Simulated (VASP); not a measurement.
# TiO2 in VASP: single point with PBE

Aim: the single point of TiO2 with PBE.

All numbers are computed with VASP 6.6.1; they aren't measurements. Logs are shortened: lines on timing, memory, paths and dates and some standing lists are left out, and cuts for length are marked.

**1. The cell of the first run**

The typed cell holds 9 atoms: a = 5.323 Å, b = 5.323 Å, c = 6.170 Å, α = 90.00°, β = 90.00°, γ = 60.00°.

**2. Single point, PBE**

POSCAR reads:

```
TiO2
1.0
    2.6614190000      4.6097130000      0.0000000000
   -2.6614190000      4.6097130000      0.0000000000
    0.0000000000      0.0000000000      6.1699050000
O Ti
6 3
Direct
    0.4080000000      0.8950000000      0.2150000000
    0.6970000000      0.4080000000      0.5483300000
    0.8950000000      0.6970000000      0.8816700000
    0.3030000000      0.1050000000      0.7850000000
    0.1050000000      0.5920000000      0.4516700000
    0.5920000000      0.3030000000      0.1183300000
    0.4530000000      0.5470000000      0.3333000000
    0.0000000000      0.4530000000      0.6666300000
    0.5470000000      0.0000000000      0.9999700000
```

INCAR.step1 reads:

```
ALGO = Normal
EDIFF = 1E-6
ENCUT = 520
GGA = PE
ISIF = 2
ISMEAR = -1
LASPH = True
LCHARG = True
LMAXMIX = 4
LREAL = False
LWAVE = False
NBANDS = 46
NELM = 80
PREC = Accurate
SIGMA = 0.1
```

KPOINTS.step1 reads:

```
k-points
0
Gamma
  6 6 4
```

INCAR.step2 reads:

```
ALGO = Normal
EDIFF = 1E-6
ENCUT = 520
GGA = PE
ICHARG = 11
ISIF = 2
ISMEAR = -5
LASPH = True
LCHARG = False
LMAXMIX = 4
LORBIT = 10
LREAL = False
LWAVE = False
NBANDS = 46
NEDOS = 2001
NELM = 80
PREC = Accurate
SIGMA = 0.1
```

KPOINTS.step2 reads:

```
k-points
0
Gamma
  9 9 6
```

Potentials or basis: VASP PAW PBE potentials, release 64 (O, Ti_sv).

The run is started by

```console
$ cat potpaw_PBE.64/O/POTCAR potpaw_PBE.64/Ti_sv/POTCAR > POTCAR
$ cp INCAR.step1 INCAR
$ cp KPOINTS.step1 KPOINTS
$ mpirun -np 1 vasp_std > vasp.out
$ cp INCAR.step2 INCAR
$ cp KPOINTS.step2 KPOINTS
$ mpirun -np 1 vasp_std > vasp.out
```

OUTCAR:

```text
EDIFF = 1E-6
   ENCUT = 520
   GGA = PE
   ICHARG = 11
   ISIF = 2
   ISMEAR = -5
   LASPH = True
   LORBIT = 10
   LREAL = False
   NELM = 80
   PREC = Accurate

 ion  position               nearest neighbor table
   1  0.408  0.895  0.215-   9 1.74   7 1.89
   2  0.697  0.408  0.548-   7 1.74   8 1.89
   3  0.895  0.697  0.882-   8 1.74   9 1.89
   4  0.303  0.105  0.785-   9 1.74   8 1.89
   5  0.105  0.592  0.452-   8 1.74   7 1.89
   6  0.592  0.303  0.118-   7 1.74   9 1.89
   7  0.453  0.547  0.333-   6 1.74   2 1.74   1 1.89   5 1.89
   8  0.000  0.453  0.667-   5 1.74   3 1.74   2 1.89   4 1.89
   9  0.547  0.000  1.000-   4 1.74   1 1.74   3 1.89   6 1.89

  LATTYP: Found a hexagonal cell.
 ALAT       =     5.3228380622
 C/A-ratio  =     1.1591382131

  Lattice vectors:

 A1 = (   2.6614190000,  -4.6097130000,   0.0000000000)
 A2 = (   2.6614190000,   4.6097130000,   0.0000000000)
 A3 = (   0.0000000000,   0.0000000000,   6.1699050000)

Analysis of symmetry for initial positions (statically):
=====================================================================
 Subroutine PRICEL returns:
 Original cell was already a primitive cell.

 Routine SETGRP: Setting up the symmetry group for a
 hexagonal supercell.

 Subroutine GETGRP returns: Found  1 space group operations
 (whereof  1 operations were pure point group operations)
 out of a pool of 24 trial point group operations.

The static configuration has the point symmetry C_1 .

Analysis of symmetry for dynamics (positions and initial velocities):
=====================================================================
 Subroutine PRICEL returns:
 Original cell was already a primitive cell.

 Routine SETGRP: Setting up the symmetry group for a
 hexagonal supercell.

 Subroutine GETGRP returns: Found  1 space group operations
 (whereof  1 operations were pure point group operations)
 out of a pool of 24 trial point group operations.

The dynamic configuration has the point symmetry C_1 .

 Subroutine INISYM returns: Found  1 space group operations
 (whereof  1 operations are pure point group operations),
 and found     1 'primitive' translations

----------------------------------------------------------------------------------------

                                     Primitive cell

  volume of cell :     151.3895

  direct lattice vectors                    reciprocal lattice vectors
     2.661419000  4.609713000  0.000000000     0.187869704  0.108466623  0.000000000
    -2.661419000  4.609713000  0.000000000    -0.187869704  0.108466623  0.000000000
     0.000000000  0.000000000  6.169905000     0.000000000  0.000000000  0.162077050

  length of vectors
     5.322838062  5.322838062  6.169905000     0.216933248  0.216933248  0.162077050

  position of ions in fractional coordinates (direct lattice)
     0.408000000  0.895000000  0.215000000
     0.697000000  0.408000000  0.548330000
     0.895000000  0.697000000  0.881670000
     0.303000000  0.105000000  0.785000000
     0.105000000  0.592000000  0.451670000
     0.592000000  0.303000000  0.118330000
     0.453000000  0.547000000  0.333300000
     0.000000000  0.453000000  0.666630000
     0.547000000  0.000000000  0.999970000

  ion indices of the primitive-cell ions
   primitive index   ion index
                 1           1
                 2           2
                 3           3
                 4           4
                 5           5
                 6           6
                 7           7
                 8           8
                 9           9

----------------------------------------------------------------------------------------

 KPOINTS: k-points

Automatic generation of k-mesh.
 Grid dimensions read from file:
 generate k-points for:    9    9    6

 Generating k-lattice:

  Cartesian coordinates                     Fractional coordinates (reciprocal lattice)
     0.020874412  0.012051847  0.000000000     0.111111111 -0.000000000  0.000000000
    -0.020874412  0.012051847  0.000000000    -0.000000000  0.111111111  0.000000000
     0.000000000  0.000000000  0.027012842     0.000000000  0.000000000  0.166666667

  Length of vectors
     0.024103694  0.024103694  0.027012842

  Shift w.r.t. Gamma in fractional coordinates (k-lattice)
     0.000000000  0.000000000  0.000000000

 TETIRR: Found   1456 inequivalent tetrahedra from     2916

 Subroutine IBZKPT returns following result:
 ===========================================

 Found    244 irreducible k-points:

 Following reciprocal coordinates:
            Coordinates               Weight
  0.000000  0.000000  0.000000      1.000000
  0.111111  0.000000  0.000000      2.000000
  0.111111  0.111111  0.000000      2.000000
  0.000000  0.111111  0.000000      2.000000
  0.222222 -0.000000  0.000000      2.000000
  0.222222  0.222222  0.000000      2.000000
[... 16 lines left out ...]
  0.444444  0.111111  0.000000      2.000000
  0.333333  0.444444  0.000000      2.000000
 [... further k-points ...]
   k-points           NKPTS =    244   k-points in BZ     NKDIM =    244   number of bands    NBANDS=     46
   number of dos      NEDOS =   2001   number of ions     NIONS =      9
   total plane-waves  NPLWV =  76800
   dimension x,y,z NGX =    40 NGY =   40 NGZ =   48
   dimension x,y,z NGXF=    80 NGYF=   80 NGZF=   96
   ions per type =               6   3
   NGX,Y,Z   is equivalent  to a cutoff of  12.49, 12.49, 12.93 a.u.
   NGXF,Y,Z  is equivalent  to a cutoff of  24.99, 24.99, 25.87 a.u.
 SYSTEM =  unknown system
   PREC   = accura    normal or accurate (medium, high low for compatibility)
   ISTART =      0    job   : 0-new  1-cont  2-samecut
   ICHARG =     11    charge: 1-file 2-atom 10-const
   ISPIN  =      1    spin polarized calculation?
   LNONCOLLINEAR =      F non collinear calculations
   LSORBIT =      F    spin-orbit coupling
   LASPH  =      T    aspherical Exc in radial PAW
   ENCUT  =  520.0 eV  38.22 Ry    6.18 a.u.   9.90  9.90 11.47*2*pi/ulx,y,z
   NELM   =     80;   NELMIN=  2; NELMDL=  0     # of ELM steps
   EDIFF  = 0.1E-05   stopping-criterion for ELM
   LREAL  =      F    real-space projection
   EDIFFG = 0.1E-04   stopping-criterion for IOM
   NSW    =      0    number of steps for IOM
   IBRION =     -1    ionic relax: 0-MD 1-quasi-New 2-CG
   NFREE  =      0    steps in history (QN), initial steepest desc. (CG)
   ISIF   =      2    stress and relaxation
   ISYM   =      2    0-nonsym 1-usesym 2-fastsym
   POTIM  = 0.5000    time-step for ionic-motion
   TEBEG  =    0.0;   TEEND  =   0.0 temperature during run
   PSTRESS=    0.0 pullay stress
   NELECT =      72.0000    total number of electrons
   NUPDOWN=      -1.0000    fix difference up-down
   EMIN   =  10.00;   EMAX   =-10.00  energy-range for DOS
   EFERMI =   0.00;   METHOD = LEGACY
   ISMEAR =    -5;   SIGMA  =   0.10  broadening in eV -4-tet -1-fermi 0-gaus
   EFERMI_NEDOS =   21; number of points for ismear=-14 and -15
   IALGO  =     38    algorithm
   IMIX   =      4    mixing-type and parameters
     AMIX     =   0.40;   BMIX     =  1.00
     AMIX_MAG =   1.60;   BMIX_MAG =  1.00
  volume/ion in A,a.u.               =      16.82       113.51
  Fermi-wavevector in a.u.,A,eV,Ry     =   1.277871  2.414827 22.217703  1.632955
  Thomas-Fermi vector in A             =   2.410446
   LORBIT       =     10    0 simple, 1 ext, 2 COOP (PROOUT), +10 PAW based schemes
   GGA     = PE    functional components
   LHFCALC =     F    Hartree Fock is set to
   AEXX    =    0.0000 exact exchange contribution
   IVDW    =     0    specifies the selected vdW correction
   LEPSILON=     F    determine dielectric tensor
   LRPA    =     F    only Hartree local field effects (RPA)
 non-spin polarized calculation
 Fermi weights with tetrahedron method with Bloechl corrections
  energy-cutoff  :      520.00
  volume of cell :      151.39
 maximum number of plane-waves:      4104

 number of electron      71.9999996 magnetization

 Free energy of the ion-electron system (eV)
  ---------------------------------------------------
  ext. energy  EPLUGINS =         0.00000000
  ---------------------------------------------------
  free energy    TOTEN  =       -79.76273742 eV

  energy without entropy =      -79.76273742  energy(sigma->0) =      -79.76273742

 E-fermi :  -0.4399     XC(G=0):  -8.4558

 val. band max:       -0.4687497205   @ k =   0.4444   0.4444   0.0000
 cond. band min:       3.2542218505   @ k =   0.0000   0.0000   0.0000
 fundamental gap:      3.7229715710
 Fermi energy:        -0.4398726066

 k-point     1 :       0.0000    0.0000    0.0000
  band No.  band energies     occupation
      1     -55.7002      2.00000
      2     -55.6844      2.00000
      3     -55.6842      2.00000
      4     -32.1852      2.00000
      5     -32.1851      2.00000
      6     -32.1681      2.00000
[... 38 lines left out ...]
     45       5.0011      0.00000
     46       5.7734      0.00000

 k-point     2 :       0.1111    0.0000    0.0000
  band No.  band energies     occupation
      1     -55.6997      2.00000
      2     -55.6847      2.00000
      3     -55.6843      2.00000
      4     -32.1903      2.00000
      5     -32.1862      2.00000
      6     -32.1659      2.00000
[... 1070 lines left out ...]
 k-point    24 :       0.3333    0.4444    0.0000
  band No.  band energies     occupation
      1     -55.6956      2.00000
      2     -55.6889      2.00000
      3     -55.6843      2.00000
      4     -32.2088      2.00000
      5     -32.1921      2.00000
      6     -32.1684      2.00000
[... 38 lines left out ...]
     45       5.4187      0.00000
     46       5.8943      0.00000

 [... further k-points ...]

------------------------ aborting loop because EDIFF is reached ----------------------------------------

  FORCE on cell =-STRESS in cart. coord.  units (eV):
  Direction    XX          YY          ZZ          XY          YZ          ZX
  --------------------------------------------------------------------------------------
  -------------------------------------------------------------------------------------
  Total        2.7859108      2.7885707      7.2076953      0.0007049     -0.0015368      0.0013712
  in kB       29.4837129     29.5118637     76.2801240      0.0074603     -0.0162642      0.0145116
  external PRESSURE =      45.0919002 kB  Pullay stress =       0.0000000 kB

 VOLUME and BASIS-vectors are now :
 -----------------------------------------------------------------------------
  energy-cutoff  :      520.00
  volume of cell :      151.39
      direct lattice vectors                 reciprocal lattice vectors
     2.661419000  4.609713000  0.000000000     0.187869704  0.108466623  0.000000000
    -2.661419000  4.609713000  0.000000000    -0.187869704  0.108466623  0.000000000
     0.000000000  0.000000000  6.169905000     0.000000000  0.000000000  0.162077050

 POSITION                                       TOTAL-FORCE (eV/Angst)
 -----------------------------------------------------------------------------------
     -1.29611      6.00646      1.32653         0.348921     -1.260089      1.325366
      0.76915      5.09373      3.38314         0.916585      0.932008      1.324910
      0.52696      7.33866      5.43982        -1.265058      0.327354      1.324253
      0.52696      1.88076      4.84338        -1.268435     -0.329694     -1.330203
     -1.29611      3.21297      2.78676         0.348552      1.263940     -1.330956
      0.76915      4.12569      0.73008         0.919523     -0.933328     -1.329798
     -0.25017      4.60971      2.05643        -2.071279      0.002083      0.004870
     -1.20562      2.08820      4.11304         1.033544     -1.795086      0.007120
      1.45580      2.52151      6.16972         1.037646      1.792811      0.004439
 -----------------------------------------------------------------------------------
    total drift:                               -0.000013      0.000007      0.000047

  FREE ENERGIE OF THE ION-ELECTRON SYSTEM (eV)
  ---------------------------------------------------
  free  energy   TOTEN  =       -79.7627374179 eV

  energy  without entropy=      -79.7627374179  energy(sigma->0) =      -79.76273742

 total charge

# of ion       s       p       d       tot
------------------------------------------
    1        1.580   3.483   0.000   5.064
    2        1.580   3.483   0.000   5.064
    3        1.580   3.483   0.000   5.064
    4        1.580   3.483   0.000   5.064
    5        1.580   3.483   0.000   5.064
    6        1.580   3.483   0.000   5.064
    7        2.262   6.299   2.005  10.566
    8        2.262   6.299   2.005  10.566
    9        2.262   6.299   2.005  10.566
--------------------------------------------------
tot         16.267  39.798   6.014  62.079
```

It took 44 min on 1 thread of Oxide Virtual Turin-like, shared host; peak memory 1.1 GiB.

Results:

```
Valence electrons inside the program's atomic spheres : O 5.06; Ti 10.57
```

Levels at points of the mesh, in eV from the valence-band top:
```tsv
k point	band 34	band 35	band 36	band 37	band 38	band 39
(0.00, 0.00, 0.00)	-0.28	-0.25	-0.25	3.72	4.23	4.23
(0.00, 0.00, 0.50)	-0.15	-0.15	-0.03	3.76	4.21	4.21
```
